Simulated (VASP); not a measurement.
# SiO2 (P3_121) in VASP: single point with PBE

Aim: the single point of SiO2 with PBE.

Program: VASP 6.6.1. These are calculated values, not measurements. Logs are shortened: lines on timing, memory, paths and dates and some standing lists are left out, and cuts for length are marked.

## (1) The cell of the first run

It takes space group P3_121 (No. 152, trigonal). Conventional cell: a = 4.916 Å, b = 4.916 Å, c = 5.409 Å, α = 90.00°, β = 90.00°, γ = 120.00°. Within 2.1 Å of Si (site symmetry 2) lie 4 O at 1.61 Å. O (site symmetry 1) has 2 Si at 1.61 Å within 2.1 Å.

## (2) Single point, PBE

INCAR reads:

```
PREC = Accurate
ENCUT = 600
EDIFF = 1E-6
ISMEAR = 0
SIGMA = 0.01
LREAL = F
LASPH = T
NELM = 120
ALGO = Normal
ISIF = 2
LWAVE = F
LCHARG = F
GGA = PE
NBANDS = 34
GGA_COMPAT = F
```

KPOINTS reads:

```
Automatic mesh
0
Gamma
  6 6 4
```

POSCAR reads:

```
SiO2
1.0
    4.9158000000      0.0000000000      0.0000000000
   -2.4579000000      4.2572080000      0.0000000000
    0.0000000000      0.0000000000      5.4091000000
Si O
3 6
Direct
    0.5303000000      0.0000000000      0.3333333333
    0.0000000000      0.5303000000      0.6666666667
    0.4697000000      0.4697000000      0.0000000000
    0.1462000000      0.4142000000      0.8810000000
    0.5858000000      0.7320000000      0.2143330000
    0.2680000000      0.8538000000      0.5476670000
    0.4142000000      0.1462000000      0.1190000000
    0.7320000000      0.5858000000      0.7856670000
    0.8538000000      0.2680000000      0.4523330000
```

Potentials or basis: VASP PAW PBE potentials, release 64 (Si, O).

Command:

```sh
> cat potpaw_PBE.64/Si/POTCAR potpaw_PBE.64/O/POTCAR > POTCAR
> mpirun -np 1 vasp_std > vasp.out
```

OUTCAR:

```text
PREC = Accurate
   ENCUT = 600
   EDIFF = 1E-6
   ISMEAR = 0
   LREAL = F
   LASPH = T
   NELM = 120
   ISIF = 2
   GGA = PE

 ion  position               nearest neighbor table
   1  0.530  0.000  0.333-   9 1.61   5 1.61   7 1.61   6 1.61   3 3.06   2 3.06   3 3.06   2 3.06

   2  0.000  0.530  0.667-   6 1.61   8 1.61   4 1.61   9 1.61   3 3.06   3 3.06   1 3.06   1 3.06

   3  0.470  0.470  0.000-   4 1.61   7 1.61   8 1.61   5 1.61   2 3.06   2 3.06   1 3.06   1 3.06

   4  0.146  0.414  0.881-   3 1.61   2 1.61
   5  0.586  0.732  0.214-   1 1.61   3 1.61
   6  0.268  0.854  0.548-   2 1.61   1 1.61
   7  0.414  0.146  0.119-   3 1.61   1 1.61
   8  0.732  0.586  0.786-   2 1.61   3 1.61
   9  0.854  0.268  0.452-   1 1.61   2 1.61

  LATTYP: Found a hexagonal cell.
 ALAT       =     4.9158000000
 C/A-ratio  =     1.1003498922

  Lattice vectors:

 A1 = (   4.9158000000,   0.0000000000,   0.0000000000)
 A2 = (  -2.4579000000,   4.2572080000,   0.0000000000)
 A3 = (   0.0000000000,   0.0000000000,   5.4091000000)

Analysis of symmetry for initial positions (statically):
=====================================================================
 Subroutine PRICEL returns:
 Original cell was already a primitive cell.

 Routine SETGRP: Setting up the symmetry group for a
 hexagonal supercell.

 Subroutine GETGRP returns: Found  6 space group operations
 (whereof  2 operations were pure point group operations)
 out of a pool of 24 trial point group operations.

The static configuration has the point symmetry C_2 .
 The point group associated with its full space group is D_3 .

Analysis of symmetry for dynamics (positions and initial velocities):
=====================================================================
 Subroutine PRICEL returns:
 Original cell was already a primitive cell.

 Routine SETGRP: Setting up the symmetry group for a
 hexagonal supercell.

 Subroutine GETGRP returns: Found  6 space group operations
 (whereof  2 operations were pure point group operations)
 out of a pool of 24 trial point group operations.

The dynamic configuration has the point symmetry C_2 .
 The point group associated with its full space group is D_3 .

 Subroutine INISYM returns: Found  6 space group operations
 (whereof  2 operations are pure point group operations),
 and found     1 'primitive' translations

----------------------------------------------------------------------------------------

                                     Primitive cell

  volume of cell :     113.1994

  direct lattice vectors                    reciprocal lattice vectors
     4.915800000  0.000000000  0.000000000     0.203425689  0.117447867  0.000000000
    -2.457900000  4.257208000  0.000000000     0.000000000  0.234895734  0.000000000
     0.000000000  0.000000000  5.409100000     0.000000000  0.000000000  0.184873639

  length of vectors
     4.915800000  4.915800277  5.409100000     0.234895748  0.234895734  0.184873639

  position of ions in fractional coordinates (direct lattice)
     0.530300000  0.000000000  0.333333333
     0.000000000  0.530300000  0.666666667
     0.469700000  0.469700000  0.000000000
     0.146200000  0.414200000  0.881000000
     0.585800000  0.732000000  0.214333000
     0.268000000  0.853800000  0.547667000
     0.414200000  0.146200000  0.119000000
     0.732000000  0.585800000  0.785667000
     0.853800000  0.268000000  0.452333000

  ion indices of the primitive-cell ions
   primitive index   ion index
                 1           1
                 2           2
                 3           3
                 4           4
                 5           5
                 6           6
                 7           7
                 8           8
                 9           9

----------------------------------------------------------------------------------------

 KPOINTS: Automatic mesh

Automatic generation of k-mesh.
 Grid dimensions read from file:
 generate k-points for:    6    6    4

 Generating k-lattice:

  Cartesian coordinates                     Fractional coordinates (reciprocal lattice)
     0.033904281  0.019574645  0.000000000     0.166666667 -0.000000000  0.000000000
     0.000000000  0.039149289  0.000000000     0.000000000  0.166666667  0.000000000
     0.000000000  0.000000000  0.046218410     0.000000000  0.000000000  0.250000000

  Length of vectors
     0.039149291  0.039149289  0.046218410

  Shift w.r.t. Gamma in fractional coordinates (k-lattice)
     0.000000000  0.000000000  0.000000000

 Subroutine IBZKPT returns following result:
 ===========================================

 Found     24 irreducible k-points:

 Following reciprocal coordinates:
            Coordinates               Weight
  0.000000  0.000000  0.000000      1.000000
  0.166667 -0.000000  0.000000      6.000000
  0.333333 -0.000000  0.000000      6.000000
  0.500000  0.000000  0.000000      3.000000
  0.166667  0.166667  0.000000      6.000000
  0.333333  0.166667  0.000000     12.000000
[... 16 lines left out ...]
  0.333333  0.166667  0.500000     12.000000
  0.333333  0.333333  0.500000      2.000000
   k-points           NKPTS =     24   k-points in BZ     NKDIM =     24   number of bands    NBANDS=     34
   number of dos      NEDOS =    301   number of ions     NIONS =      9
   total plane-waves  NPLWV =  76800
   dimension x,y,z NGX =    40 NGY =   40 NGZ =   48
   dimension x,y,z NGXF=    80 NGYF=   80 NGZF=   96
   ions per type =               3   6
   NGX,Y,Z   is equivalent  to a cutoff of  13.53, 13.53, 14.75 a.u.
   NGXF,Y,Z  is equivalent  to a cutoff of  27.05, 27.05, 29.51 a.u.
 SYSTEM =  unknown system
   PREC   = accura    normal or accurate (medium, high low for compatibility)
   ISTART =      0    job   : 0-new  1-cont  2-samecut
   ICHARG =      2    charge: 1-file 2-atom 10-const
   ISPIN  =      1    spin polarized calculation?
   LNONCOLLINEAR =      F non collinear calculations
   LSORBIT =      F    spin-orbit coupling
   LASPH  =      T    aspherical Exc in radial PAW
   ENCUT  =  600.0 eV  44.10 Ry    6.64 a.u.   9.82  9.82 10.80*2*pi/ulx,y,z
   NELM   =    120;   NELMIN=  2; NELMDL= -5     # of ELM steps
   EDIFF  = 0.1E-05   stopping-criterion for ELM
   LREAL  =      F    real-space projection
   EDIFFG = 0.1E-04   stopping-criterion for IOM
   NSW    =      0    number of steps for IOM
   IBRION =     -1    ionic relax: 0-MD 1-quasi-New 2-CG
   NFREE  =      0    steps in history (QN), initial steepest desc. (CG)
   ISIF   =      2    stress and relaxation
   ISYM   =      2    0-nonsym 1-usesym 2-fastsym
   POTIM  = 0.5000    time-step for ionic-motion
   TEBEG  =    0.0;   TEEND  =   0.0 temperature during run
   PSTRESS=    0.0 pullay stress
   NELECT =      48.0000    total number of electrons
   NUPDOWN=      -1.0000    fix difference up-down
   EMIN   =  10.00;   EMAX   =-10.00  energy-range for DOS
   EFERMI =   0.00;   METHOD = LEGACY
   ISMEAR =     0;   SIGMA  =   0.01  broadening in eV -4-tet -1-fermi 0-gaus
   EFERMI_NEDOS =   21; number of points for ismear=-14 and -15
   IALGO  =     38    algorithm
   IMIX   =      4    mixing-type and parameters
     AMIX     =   0.40;   BMIX     =  1.00
     AMIX_MAG =   1.60;   BMIX_MAG =  1.00
  volume/ion in A,a.u.               =      12.58        84.88
  Fermi-wavevector in a.u.,A,eV,Ry     =   1.229912  2.324196 20.581294  1.512682
  Thomas-Fermi vector in A             =   2.364781
   LORBIT       =      0    0 simple, 1 ext, 2 COOP (PROOUT), +10 PAW based schemes
   GGA     = PE    functional components
   LHFCALC =     F    Hartree Fock is set to
   AEXX    =    0.0000 exact exchange contribution
   IVDW    =     0    specifies the selected vdW correction
   LEPSILON=     F    determine dielectric tensor
   LRPA    =     F    only Hartree local field effects (RPA)
 non-spin polarized calculation
 Gauss-broadening in eV      SIGMA  =   0.01
  energy-cutoff  :      600.00
  volume of cell :      113.20
 maximum number of plane-waves:      3799
 NGX is ok and might be reduce to    40
   NGX = 19   NGY = 19   NGZ = 21

 number of electron      48.0000008 magnetization

 Free energy of the ion-electron system (eV)
  ---------------------------------------------------
  ext. energy  EPLUGINS =         0.00000000
  ---------------------------------------------------
  free energy    TOTEN  =       -71.05307034 eV

  energy without entropy =      -71.05307034  energy(sigma->0) =      -71.05307034

 E-fermi :   1.1292     XC(G=0):  -9.1994

 val. band max:        1.0882158364   @ k =   0.3333   0.3333   0.0000
 cond. band min:       7.0878061429   @ k =   0.0000   0.0000   0.0000
 fundamental gap:      5.9995903065
 Fermi energy:         1.1291924610

 k-point     1 :       0.0000    0.0000    0.0000
  band No.  band energies     occupation
      1     -18.3598      2.00000
      2     -16.8306      2.00000
      3     -16.8306      2.00000
      4     -16.1899      2.00000
      5     -16.1496      2.00000
      6     -16.1495      2.00000
[... 26 lines left out ...]
     33      13.7937      0.00000
     34      13.7945      0.00000

 k-point     2 :       0.1667   -0.0000    0.0000
  band No.  band energies     occupation
      1     -18.2784      2.00000
      2     -16.9232      2.00000
      3     -16.8183      2.00000
      4     -16.2132      2.00000
      5     -16.1668      2.00000
      6     -16.1544      2.00000
[... 26 lines left out ...]
     33      13.5660      0.00000
     34      13.6736      0.00000

 k-point     3 :       0.3333   -0.0000    0.0000
  band No.  band energies     occupation
      1     -18.0598      2.00000
      2     -17.1797      2.00000
      3     -16.7921      2.00000
      4     -16.2406      2.00000
      5     -16.1958      2.00000
      6     -16.1722      2.00000
[... 26 lines left out ...]
     33      13.4377      0.00000
     34      13.6640      0.00000

 k-point     4 :       0.5000    0.0000    0.0000
  band No.  band energies     occupation
      1     -17.8708      2.00000
      2     -17.3929      2.00000
      3     -16.7779      2.00000
      4     -16.2479      2.00000
      5     -16.2090      2.00000
      6     -16.1832      2.00000
[... 26 lines left out ...]
     33      13.0543      0.00000
     34      13.7431      0.00000

 k-point     5 :       0.1667    0.1667    0.0000
  band No.  band energies     occupation
      1     -18.1259      2.00000
      2     -17.0970      2.00000
      3     -16.8061      2.00000
      4     -16.2345      2.00000
      5     -16.1921      2.00000
      6     -16.1634      2.00000
[... 621 lines left out ...]
 k-point    22 :       0.1667    0.1667    0.5000
  band No.  band energies     occupation
      1     -17.8346      2.00000
      2     -17.6503      2.00000
      3     -16.5466      2.00000
      4     -16.2382      2.00000
      5     -16.1840      2.00000
      6     -16.1668      2.00000
[... 26 lines left out ...]
     33      12.9666      0.00000
     34      13.2614      0.00000

 k-point    23 :       0.3333    0.1667    0.5000
  band No.  band energies     occupation
      1     -17.7941      2.00000
      2     -17.3878      2.00000
      3     -16.8767      2.00000
      4     -16.2671      2.00000
      5     -16.1968      2.00000
      6     -16.1873      2.00000
[... 26 lines left out ...]
     33      12.4759      0.00000
     34      13.0121      0.00000

 k-point    24 :       0.3333    0.3333    0.5000
  band No.  band energies     occupation
      1     -17.7735      2.00000
      2     -17.1409      2.00000
      3     -17.1409      2.00000
      4     -16.2757      2.00000
      5     -16.2044      2.00000
      6     -16.2044      2.00000
[... 26 lines left out ...]
     33      12.8389      0.00000
     34      12.8546      0.00000

------------------------ aborting loop because EDIFF is reached ----------------------------------------

  FORCE on cell =-STRESS in cart. coord.  units (eV):
  Direction    XX          YY          ZZ          XY          YZ          ZX
  --------------------------------------------------------------------------------------
  -------------------------------------------------------------------------------------
  Total        4.9365924      4.9365932      5.0067607     -0.0000000     -0.0000000      0.0000000
  in kB       69.8704870     69.8704976     70.8636198     -0.0000000     -0.0000000      0.0000000
  external PRESSURE =      70.2015348 kB  Pullay stress =       0.0000000 kB

 VOLUME and BASIS-vectors are now :
 -----------------------------------------------------------------------------
  energy-cutoff  :      600.00
  volume of cell :      113.20
      direct lattice vectors                 reciprocal lattice vectors
     4.915800000  0.000000000  0.000000000     0.203425689  0.117447867  0.000000000
    -2.457900000  4.257208000  0.000000000     0.000000000  0.234895734  0.000000000
     0.000000000  0.000000000  5.409100000     0.000000000  0.000000000  0.184873639

 POSITION                                       TOTAL-FORCE (eV/Angst)
 -----------------------------------------------------------------------------------
      2.60685      0.00000      1.80303        -0.006110     -0.000000      0.000000
     -1.30342      2.25760      3.60607         0.003055     -0.005291     -0.000000
      1.15448      1.99961      0.00000         0.003055      0.005291      0.000000
     -0.29937      1.76334      4.76542        -0.155742     -0.299643      0.172907
      1.08049      3.11628      1.15935         0.337369      0.014945      0.172907
     -0.78112      3.63480      2.96239        -0.181627      0.284698      0.172907
      1.67678      0.62240      0.64368        -0.181627     -0.284698     -0.172907
      2.15853      2.49387      4.24975        -0.155742      0.299643     -0.172907
      3.53839      1.14093      2.44671         0.337369     -0.014945     -0.172907
 -----------------------------------------------------------------------------------
    total drift:                               -0.000410     -0.000683     -0.000000

  FREE ENERGIE OF THE ION-ELECTRON SYSTEM (eV)
  ---------------------------------------------------
  free  energy   TOTEN  =       -71.0530703424 eV

  energy  without entropy=      -71.0530703424  energy(sigma->0) =      -71.05307034
```

Run time: 2.1 min. Hardware: 1 thread of Intel Xeon (Emerald Rapids), shared host; peak memory 0.29 GiB.

Results:

* Free energy: -71.0531 eV
* Pressure: 7.0 GPa
* Largest force: 0.379 eV/Å
* Band gap on the k mesh: 6.00 eV (least direct gap 6.32 eV)

Forces on the atoms (eV/Å):
```
Si  -0.006  0.000  0.000
Si   0.003 -0.005  0.000
Si   0.003  0.005  0.000
O   -0.156 -0.300  0.173
O    0.337  0.015  0.173
O   -0.182  0.285  0.173
O   -0.182 -0.285 -0.173
O   -0.156  0.300 -0.173
O    0.337 -0.015 -0.173
```

Stress tensor (GPa, compression positive):
```
6.99 0.00 0.00
0.00 6.99 0.00
0.00 0.00 7.09
```

Levels at points of the mesh, in eV from the valence-band top:
| k point | band 20 | band 21 | band 22 | band 23 | band 24 | band 25 | band 26 | band 27 | band 28 | band 29 |
| --- | --- | --- | --- | --- | --- | --- | --- | --- | --- | --- |
| (0.00, 0.00, 0.00) | -1.00 | -1.00 | -0.68 | -0.32 | -0.32 | 6.00 | 9.30 | 9.30 | 9.76 | 9.76 |
| (0.50, 0.00, 0.00) | -1.11 | -1.04 | -0.79 | -0.27 | -0.04 | 8.26 | 9.00 | 9.71 | 9.73 | 10.54 |
| (0.00, 0.00, 0.50) | -1.54 | -1.20 | -0.21 | -0.21 | -0.09 | 7.95 | 7.95 | 9.05 | 9.73 | 9.73 |
| (0.50, 0.00, 0.50) | -1.15 | -0.89 | -0.84 | -0.60 | -0.19 | 8.92 | 9.40 | 9.68 | 9.83 | 10.21 |

Caveat: the cell stands under pressure. A k mesh can miss the band edges.
